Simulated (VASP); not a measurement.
# Ta (R-3m) in VASP: notebook

Ta is run at these levels: PBEsol; tasks: single point, relaxation of cell and atoms.

Program: VASP 6.6.1. These are calculated values, not measurements. Logs are shortened: lines on timing, memory, paths and dates and some standing lists are left out, and cuts for length are marked.

## (1) The cell of the first run

It takes space group R-3m (No. 166, trigonal). The conventional cell has a = 3.090 Å, b = 3.090 Å, c = 6.559 Å, α = 90.00°, β = 90.00°, γ = 120.00°. Ta (site symmetry -3m) has 12 Ta at 2.82 to 3.09 Å within 3.7 Å.

## (2) Single point, PBEsol

The input, INCAR:

```
SYSTEM = Ta
PREC = Accurate ; ENCUT = 500
EDIFF = 1E-6 ; ISMEAR = 0
SIGMA = 0.1 ; LREAL = .FALSE.
LASPH = .TRUE. ; NELM = 120
ALGO = Normal ; ISIF = 2
LWAVE = .FALSE. ; LCHARG = .TRUE.
GGA = PS ; LELF = .TRUE.
LVHAR = .TRUE. ; NBANDS = 12
GGA_COMPAT = .FALSE.
```

The input, KPOINTS:

```
Automatic mesh
0
G
  6 6 6
  0 0 0
```

The input, POSCAR:

```
Ta
1.0
    1.5450782961      0.8920513702      2.1864838357
   -1.5450782961      0.8920513702      2.1864838357
    0.0000000000     -1.7841027404      2.1864838358
Ta
1
Direct
    0.0000000000      0.0000000000      0.0000000000
```

Potentials or basis: VASP PAW PBE potentials, release 64 (Ta_pv).

Command:

```
$ cat potpaw_PBE.64/Ta_pv/POTCAR > POTCAR
$ mpirun -np 1 vasp_std > vasp.out
```

OUTCAR:

```text
SYSTEM = Ta
   PREC = Accurate
   ENCUT = 500
   EDIFF = 1E-6
   ISMEAR = 0
   LREAL = .FALSE.
   LASPH = .TRUE.
   NELM = 120
   ISIF = 2
   GGA = PS

 ion  position               nearest neighbor table
   1  0.000  0.000  0.000-

  LATTYP: Found a trigonal (rhomboedric) cell.
 ALAT       =     2.8220088859
 COS(alpha) =     0.4004654361

  Lattice vectors:

 A1 = (   1.5450782961,   0.8920513702,   2.1864838357)
 A2 = (  -1.5450782961,   0.8920513702,   2.1864838357)
 A3 = (   0.0000000000,  -1.7841027404,   2.1864838358)

Analysis of symmetry for initial positions (statically):
=====================================================================
 Subroutine PRICEL returns:
 Original cell was already a primitive cell.

 Routine SETGRP: Setting up the symmetry group for a
 trigonal (rhombohedral) supercell.

 Subroutine GETGRP returns: Found 12 space group operations
 (whereof 12 operations were pure point group operations)
 out of a pool of 12 trial point group operations.

The static configuration has the point symmetry D_3d.

Analysis of symmetry for dynamics (positions and initial velocities):
=====================================================================
 Subroutine PRICEL returns:
 Original cell was already a primitive cell.

 Routine SETGRP: Setting up the symmetry group for a
 trigonal (rhombohedral) supercell.

 Subroutine GETGRP returns: Found 12 space group operations
 (whereof 12 operations were pure point group operations)
 out of a pool of 12 trial point group operations.

The dynamic configuration has the point symmetry D_3d.

 Subroutine INISYM returns: Found 12 space group operations
 (whereof 12 operations are pure point group operations),
 and found     1 'primitive' translations

----------------------------------------------------------------------------------------

                                     Primitive cell

  volume of cell :      18.0816

  direct lattice vectors                    reciprocal lattice vectors
     1.545078296  0.892051370  2.186483836     0.323608196  0.186835279  0.152451771
    -1.545078296  0.892051370  2.186483836    -0.323608196  0.186835279  0.152451771
     0.000000000 -1.784102740  2.186483836     0.000000000 -0.373670558  0.152451771

  length of vectors
     2.822008886  2.822008886  2.822008886     0.403573077  0.403573077  0.403573077

  position of ions in fractional coordinates (direct lattice)
     0.000000000  0.000000000  0.000000000

  ion indices of the primitive-cell ions
   primitive index   ion index
                 1           1

----------------------------------------------------------------------------------------

 KPOINTS: Automatic mesh

Automatic generation of k-mesh.
 Grid dimensions read from file:
 generate k-points for:    6    6    6

 Generating k-lattice:

  Cartesian coordinates                     Fractional coordinates (reciprocal lattice)
     0.053934699  0.031139213  0.025408629     0.166666667 -0.000000000  0.000000000
    -0.053934699  0.031139213  0.025408629    -0.000000000  0.166666667  0.000000000
     0.000000000 -0.062278426  0.025408629     0.000000000  0.000000000  0.166666667

  Length of vectors
     0.067262180  0.067262180  0.067262180

  Shift w.r.t. Gamma in fractional coordinates (k-lattice)
     0.000000000  0.000000000  0.000000000

 Subroutine IBZKPT returns following result:
 ===========================================

 Found     32 irreducible k-points:

 Following reciprocal coordinates:
            Coordinates               Weight
  0.000000  0.000000  0.000000      1.000000
  0.166667 -0.000000  0.000000      6.000000
  0.333333  0.000000 -0.000000      6.000000
  0.500000 -0.000000  0.000000      3.000000
  0.166667  0.166667  0.000000      6.000000
  0.333333  0.166667  0.000000     12.000000
[... 16 lines left out ...]
  0.500000  0.500000  0.166667      6.000000
 -0.333333  0.500000  0.166667     12.000000
 [... further k-points ...]
   k-points           NKPTS =     32   k-points in BZ     NKDIM =     32   number of bands    NBANDS=     12
   number of dos      NEDOS =    301   number of ions     NIONS =      1
   total plane-waves  NPLWV =  13824
   dimension x,y,z NGX =    24 NGY =   24 NGZ =   24
   dimension x,y,z NGXF=    48 NGYF=   48 NGZF=   48
   ions per type =               1
   NGX,Y,Z   is equivalent  to a cutoff of  14.14, 14.14, 14.14 a.u.
   NGXF,Y,Z  is equivalent  to a cutoff of  28.28, 28.28, 28.28 a.u.
 SYSTEM =  Ta
   PREC   = accura    normal or accurate (medium, high low for compatibility)
   ISTART =      0    job   : 0-new  1-cont  2-samecut
   ICHARG =      2    charge: 1-file 2-atom 10-const
   ISPIN  =      1    spin polarized calculation?
   LNONCOLLINEAR =      F non collinear calculations
   LSORBIT =      F    spin-orbit coupling
   LASPH  =      T    aspherical Exc in radial PAW
   ENCUT  =  500.0 eV  36.75 Ry    6.06 a.u.   5.15  5.15  5.15*2*pi/ulx,y,z
[... 59 lines left out ...]
      1     -27.7733      2.00000
      2     -27.7733      2.00000
      3     -27.4820      2.00000
      4      -2.6068      2.00000
      5       5.0647      2.00000
      6       5.0647      2.00000
      7       7.9479      0.00000
      8       9.6061      0.00000
      9       9.6061      0.00000
     10      18.2570      0.00000
     11      20.0116      0.00000
     12      22.3529      0.00000

 k-point     2 :       0.1667   -0.0000    0.0000
  band No.  band energies     occupation
      1     -28.0431      2.00000
      2     -27.7849      2.00000
      3     -27.5582      2.00000
      4      -1.5857      2.00000
      5       4.8571      2.00000
      6       5.2628      2.00000
      7       8.0807      0.00000
      8       9.2160      0.00000
      9       9.4277      0.00000
     10      19.8123      0.00000
     11      20.0164      0.00000
     12      20.4393      0.00000

 k-point     3 :       0.3333    0.0000   -0.0000
  band No.  band energies     occupation
      1     -28.6154      2.00000
      2     -27.8077      2.00000
      3     -27.6379      2.00000
      4       0.2944      2.00000
      5       4.9594      2.00000
      6       5.1176      2.00000
      7       7.8221      0.00000
      8       9.7177      0.00000
      9      10.7900      0.00000
     10      17.2231      0.00000
     11      20.0042      0.00000
     12      20.6480      0.00000

 k-point     4 :       0.5000   -0.0000    0.0000
  band No.  band energies     occupation
      1     -28.8914      2.00000
      2     -27.8190      2.00000
      3     -27.6705      2.00000
      4       0.8435      2.00000
      5       4.8420      2.00000
      6       6.1117      0.00000
      7       7.5225      0.00000
      8      10.6071      0.00000
      9      11.7199      0.00000
     10      16.3806      0.00000
     11      18.4773      0.00000
     12      20.0251      0.00000

 k-point     5 :       0.1667    0.1667    0.0000
  band No.  band energies     occupation
      1     -27.9989      2.00000
      2     -27.9113      2.00000
      3     -27.6619      2.00000
      4      -1.1315      2.00000
      5       4.5118      2.00000
      6       6.1910      0.00000
      7       7.3353      0.00000
      8       8.3179      0.00000
      9       9.9806      0.00000
     10      20.0085      0.00000
     11      21.1538      0.00000
     12      22.3126      0.00000
[... 228 lines left out ...]
      1     -28.5666      2.00000
      2     -28.3961      2.00000
      3     -27.9653      2.00000
      4       3.2134      2.00000
      5       3.7277      2.00000
      6       4.8072      2.00000
      7       7.9139      0.00000
      8      10.8890      0.00000
      9      13.6982      0.00000
     10      15.6270      0.00000
     11      20.0128      0.00000
     12      20.8925      0.00000

 k-point    22 :      -0.1667    0.3333    0.1667
  band No.  band energies     occupation
      1     -28.5285      2.00000
      2     -28.1612      2.00000
      3     -27.8932      2.00000
      4       2.1788      2.00000
      5       3.8571      2.00000
      6       4.5890      2.00000
      7       8.8220      0.00000
      8      10.1830      0.00000
      9      11.9467      0.00000
     10      17.7334      0.00000
     11      20.0258      0.00000
     12      20.3786      0.00000

 k-point    23 :       0.5000    0.5000    0.1667
  band No.  band energies     occupation
      1     -28.8091      2.00000
      2     -28.2529      2.00000
      3     -28.0304      2.00000
      4       1.6855      2.00000
      5       3.0593      2.00000
      6       6.4200      0.00000
      7       8.7246      0.00000
      8      13.0271      0.00000
      9      13.4548      0.00000
     10      17.6900      0.00000
     11      18.7598      0.00000
     12      19.9581      0.00000

 k-point    24 :      -0.3333    0.5000    0.1667
  band No.  band energies     occupation
      1     -28.7005      2.00000
      2     -28.3261      2.00000
      3     -28.0589      2.00000
      4       2.1759      2.00000
      5       3.2579      2.00000
      6       6.2044      0.00000
      7       8.6563      0.00000
      8      12.1140      0.00000
      9      15.0951      0.00000
     10      16.3074      0.00000
     11      17.3257      0.00000
     12      20.0226      0.00000

 [... further k-points ...]
[... 5 lines left out ...]
  --------------------------------------------------------------------------------------
  -------------------------------------------------------------------------------------
  Total        0.0143686      0.0143686      0.0217857      0.0000000     -0.0000000      0.0000000
  in kB        1.2731739      1.2731739      1.9303886      0.0000000     -0.0000000      0.0000000
  external PRESSURE =       1.4922454 kB  Pullay stress =       0.0000000 kB

 VOLUME and BASIS-vectors are now :
 -----------------------------------------------------------------------------
  energy-cutoff  :      500.00
  volume of cell :       18.08
      direct lattice vectors                 reciprocal lattice vectors
     1.545078296  0.892051370  2.186483836     0.323608196  0.186835279  0.152451771
    -1.545078296  0.892051370  2.186483836    -0.323608196  0.186835279  0.152451771
     0.000000000 -1.784102740  2.186483836     0.000000000 -0.373670558  0.152451771

 POSITION                                       TOTAL-FORCE (eV/Angst)
 -----------------------------------------------------------------------------------
      0.00000      0.00000      0.00000         0.000000     -0.000000      0.000000
 -----------------------------------------------------------------------------------
    total drift:                               -0.000000      0.000000     -0.000000

  FREE ENERGIE OF THE ION-ELECTRON SYSTEM (eV)
  ---------------------------------------------------
  free  energy   TOTEN  =       -12.2837370952 eV

  energy  without entropy=      -12.2799424224  energy(sigma->0) =      -12.28183976
```

It took 12 s on 1 thread of AMD EPYC 7R43 (Zen 3), shared host; peak memory 0.11 GiB.

What came out:

- Free energy: -12.2837 eV
- Pressure: 0.1 GPa
- Band gap on the k mesh: zero (an odd number of electrons rules out a gap without spin polarisation)

Caveat: the k points lie up to 0.42 Å⁻¹ apart, too coarse for converged energies and pressures of a metal; the PAW data sets were made with another functional, which shifts forces and pressure a little; spin-orbit coupling is left out, which moves the levels of the heavy elements.

## (3) Single point, PBEsol

This run uses another cell than the first one, of 17.79 Å³/atom.

The input, INCAR:

```
SYSTEM = Ta
ALGO = Normal ; EDIFF = 1E-6
ENCUT = 500 ; GGA = PS
GGA_COMPAT = .FALSE. ; ISIF = 2
ISMEAR = 0 ; LASPH = .TRUE.
LCHARG = .FALSE. ; LREAL = .FALSE.
LWAVE = .FALSE. ; NBANDS = 12
NELM = 120 ; PREC = Accurate
SIGMA = 0.1
```

The input, KPOINTS:

```
k-points
0
G
  9 9 9
  0 0 0
```

The input, POSCAR:

```
Ta
1.0
    1.5842917394      0.9146912623      2.0458420893
   -1.5842917394      0.9146912623      2.0458420893
    0.0000000000     -1.8293825244      2.0458420893
Ta
1
Direct
    0.0000000000      0.0000000000      0.0000000000
```

Potentials or basis: VASP PAW PBE potentials, release 64 (Ta_pv).

Command:

```
$ cat potpaw_PBE.64/Ta_pv/POTCAR > POTCAR
$ mpirun -np 1 vasp_std > vasp.out
```

Wall time 14 s (1 thread of AMD EPYC 7R43 (Zen 3), shared host); peak memory 0.09 GiB.

It converged, with:

| Quantity | Value |
| --- | --- |
| Free energy | -12.1544 eV |
| Pressure | 5.8 GPa |
| Band gap on the k mesh | zero (an odd number of electrons rules out a gap without spin polarisation) |

Stress tensor (GPa, compression positive):
```
 0.53  0.00  0.00
 0.00  0.53  0.00
 0.00  0.00 16.45
```

Levels at points of the mesh, in eV from the Fermi level:
```tsv
k point	band 3	band 4	band 5	band 6	band 7	band 8
(0.00, 0.00, 0.00)	-32.69	-8.07	-1.12	-1.12	3.82	4.73
```

Caveat: the stress differs along the axes, from 1 to 16 GPa; the PAW data sets were made with another functional, which shifts forces and pressure a little; spin-orbit coupling is left out, which moves the levels of the heavy elements.

## (4) Relaxation of cell and atoms, PBEsol

This run uses another cell than the first one, of 17.79 Å³/atom.

The input, INCAR:

```
SYSTEM = Ta
PREC = Accurate
ENCUT = 500
EDIFF = 1E-7
ISMEAR = 0
SIGMA = 0.1
LREAL = .False.
LASPH = .True.
NELM = 120
ALGO = Normal
ISIF = 3
LWAVE = .False.
LCHARG = .False.
GGA = PS
IBRION = 2
NSW = 90
EDIFFG = -0.04
GGA_COMPAT = .False.
NELMIN = 4
```

The input, KPOINTS:

```
Automatic mesh
0
Gamma
  6 6 6
  0 0 0
```

POSCAR is that of step 3.

Command:

```
$ cat potpaw_PBE.64/Ta_pv/POTCAR > POTCAR
$ mpirun -np 1 vasp_std > vasp.out
```

It took 33 s on 1 thread of AMD EPYC 7R43 (Zen 3), shared host; peak memory 0.09 GiB.

It converged, with:

```yaml
Free_energy: -12.2835 eV
Relaxed_volume: 18.10 Å³/atom
Relaxed_cell: a = 2.823 Å, b = 2.823 Å, c = 2.823 Å, α = 66.40°, β = 66.40°, γ = 66.40°
Space_group_after_relaxing_to_0.1_Å: R-3m (No. 166)
Energy_gained_by_relaxing: 53.0 meV/atom
Ionic_steps: 10
Pressure_after_relaxing: 0.0 GPa
Band_gap_on_the_k_mesh: zero (an odd number of electrons rules out a gap without spin polarisation)
```

Stress tensor (GPa, compression positive):
```
-0.01  0.00  0.00
 0.00 -0.01  0.00
 0.00  0.00  0.09
```

The path:
| step | energy change (eV) | largest force (eV/Å) | pressure (GPa) | volume (Å³) |
| --- | --- | --- | --- | --- |
| 1 | 0.0000 | 0.0000 | 4.97 | 17.79 |
| 2 | -0.0153 | 0.0000 | -10.52 | 19.19 |
| 3 | -0.0354 | 0.0000 | -4.75 | 18.53 |
| 4 | -0.0357 | 0.0000 | -4.32 | 18.48 |
| 5 | -0.0467 | 0.0000 | 4.88 | 17.68 |
| 6 | -0.0504 | 0.0000 | 1.98 | 17.92 |
| 7 | -0.0479 | 0.0000 | 0.50 | 18.05 |
| 8 | -0.0525 | 0.0000 | 1.34 | 17.98 |
| 9 | -0.0520 | 0.0000 | -1.70 | 18.26 |
| 10 | -0.0530 | 0.0000 | 0.02 | 18.10 |

Final structure:
```cif
data_structure
_symmetry_space_group_name_H-M 'P 1'
_symmetry_Int_Tables_number 1
_cell_length_a 2.8226
_cell_length_b 2.8226
_cell_length_c 2.8226
_cell_angle_alpha 66.402
_cell_angle_beta 66.402
_cell_angle_gamma 66.402
_cell_volume 18.10
loop_
_atom_site_label
_atom_site_type_symbol
_atom_site_fract_x
_atom_site_fract_y
_atom_site_fract_z
_atom_site_occupancy
Ta1 Ta 0.00000 0.00000 0.00000 1
```

Levels at points of the mesh, in eV from the Fermi level:
| k point | band 1 | band 2 | band 3 | band 4 | band 5 | band 6 | band 7 | band 8 | band 9 |
| --- | --- | --- | --- | --- | --- | --- | --- | --- | --- |
| (0.00, 0.00, 0.00) | -33.52 | -33.52 | -33.23 | -8.34 | -0.68 | -0.68 | 2.21 | 3.86 | 3.86 |
| (0.50, 0.00, 0.00) | -34.63 | -33.56 | -33.41 | -4.89 | -0.90 | 0.37 | 1.78 | 4.86 | 5.97 |
| (0.50, 0.50, 0.00) | -34.60 | -34.05 | -33.63 | -4.66 | -3.58 | 3.16 | 5.45 | 6.25 | 7.46 |
| (0.50, 0.50, 0.50) | -34.73 | -33.83 | -33.83 | -4.64 | -0.54 | -0.54 | 2.30 | 6.79 | 6.79 |

Caveat: the k points lie up to 0.42 Å⁻¹ apart in the final cell, too coarse for converged energies and pressures of a metal; the PAW data sets were made with another functional, which shifts forces and pressure a little; spin-orbit coupling is left out, which moves the levels of the heavy elements.

## (5) Single point, PBEsol

The input, INCAR:

```
ALGO = Fast
EDIFF = 1E-6
ENCUT = 520
GGA = PS
ISIF = 2
ISMEAR = 0
LASPH = True
LCHARG = True
LELF = True
LREAL = False
LVHAR = True
LWAVE = False
NBANDS = 78
NELM = 60
PREC = Accurate
SIGMA = 0.1
```

The input, KPOINTS:

```
k-points
0
Gamma
  3 3 3
```

The input, POSCAR:

```
Ta
1.0
    2.7763178223      1.6029078421      9.5646720500
   -2.7763178223      1.6029078421      9.5646720500
    0.0000000000     -3.2058156841      9.5646720500
Ta
12
Direct
    0.0478738386      0.5464842630      0.0478738386
    0.0478738386      0.0478738386      0.5464842630
    0.5464842630      0.0478738386      0.0478738386
    0.9521261614      0.4535157370      0.9521261614
    0.4535157370      0.9521261614      0.9521261614
    0.9521261614      0.9521261614      0.4535157370
    0.2094444272      0.7019752332      0.2094444272
    0.2094444272      0.2094444272      0.7019752332
    0.7019752332      0.2094444272      0.2094444272
    0.7905555728      0.2980247668      0.7905555728
    0.2980247668      0.7905555728      0.7905555728
    0.7905555728      0.7905555728      0.2980247668
```

Command:

```
$ cat potpaw_PBE.64/Ta_pv/POTCAR > POTCAR
$ mpirun -np 1 vasp_std > vasp.out
```

Wall time 7.6 min (1 thread of Intel Xeon 6975P-C (Granite Rapids), shared host); peak memory 0.85 GiB.

The run converged. Its results:

| Property | Result |
| --- | --- |
| Free energy | -137.0616 eV |
| Pressure | 0.1 GPa |
| Largest force | 0.034 eV/Å |
| Band gap on the k mesh | zero (bands 66 and 67 overlap by 0.76 eV) |

Forces on the atoms (eV/Å):
```
Ta  -0.004  0.002 -0.005
Ta   0.000 -0.005 -0.005
Ta   0.004  0.002 -0.005
Ta   0.004 -0.002  0.005
Ta  -0.004 -0.002  0.005
Ta   0.000  0.005  0.005
Ta  -0.029  0.017 -0.001
Ta   0.000 -0.034 -0.001
Ta   0.029  0.017 -0.001
Ta   0.029 -0.017  0.001
Ta  -0.029 -0.017  0.001
Ta   0.000  0.034  0.001
```

Levels at points of the mesh, in eV from the Fermi level:
```tsv
k point	band 63	band 64	band 65	band 66	band 67	band 68
(0.00, 0.00, 0.00)	-0.77	-0.68	-0.68	0.18	0.18	0.68
```

Caveat: the k points lie up to 0.44 Å⁻¹ apart, too coarse for converged energies and pressures of a metal; the PAW data sets were made with another functional, which shifts forces and pressure a little; spin-orbit coupling is left out, which moves the levels of the heavy elements.

## (6) Overview

```tsv
task	cell	k mesh	cutoff (eV)	gap on the mesh (eV)	pressure (GPa)
single point	a = 2.822 Å, angles 66.4°, 1 atom, atomic positions A	6 × 6 × 6	500	none	0.1
single point	a = 2.744 Å, angles 70.5°, 1 atom, atomic positions A	9 × 9 × 9	500	none	5.8
relaxation of cell and atoms	relaxed from a = 2.744 Å, angles 70.5°, 1 atom, atomic positions A	6 × 6 × 6	500	none	0.0
single point	a = 10.088 Å, angles 32.0°, 12 atoms, atomic positions B	3 × 3 × 3	520	none	0.1
```

Alike in all rows: level PBEsol; potentials or basis VASP PAW PBE potentials, release 64 (Ta_pv); no spin polarisation; smearing gaussian 0.1 eV.

Caveats: some runs use coarse meshes; the PAW data sets were made with another functional, which shifts forces and pressure a little; spin-orbit coupling is left out, which moves the levels of the heavy elements; the stress differs along the axes, from 1 to 16 GPa (at least some runs).

Absolute energies hang on the potentials; compare differences alone.
